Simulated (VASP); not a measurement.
Here is a VASP 6.6.1 calculation.

File INCAR:

```
ALGO = Normal
EDIFF = 1E-6
ENCUT = 500
GGA = CA
GGA_COMPAT = F
ISIF = 2
ISMEAR = 0
LASPH = T
LCHARG = T
LELF = T
LREAL = F
LVHAR = T
LWAVE = F
NBANDS = 17
NELM = 120
PREC = Accurate
SIGMA = 0.05
```

The input KPOINTS:

```
k-points
0
Gamma
  6 6 6
```

Contents of POSCAR:

```
TePb
1.0
    0.0000000000      3.1800845811      3.1800845811
    3.1800845811      0.0000000000      3.1800845811
    3.1800845811      3.1800845811      0.0000000000
Pb Te
1 1
Direct
    0.0000000000      0.0000000000      0.0000000000
    0.5000000000      0.5000000000      0.5000000000
```

Potentials or basis: VASP PAW LDA potentials, release 64 (Pb_d, Te).

Launch:

```sh
$ cat potpaw_LDA.64/Pb_d/POTCAR potpaw_LDA.64/Te/POTCAR > POTCAR
$ mpirun -np 1 vasp_std > vasp.out
```

Question: What does it give for the band gap on the k mesh?

Answer: 0.53 eV.

Question: Predict the pressure.

Answer: 0.6 GPa.

Caveat: spin-orbit coupling is left out, which moves the levels of the heavy elements. A k mesh can miss the band edges.

Timing: the LDA single point behind this (2 atoms in its input) took 14 s of wall time on one MPI rank of Intel Xeon 8481C. The host was shared with other jobs.
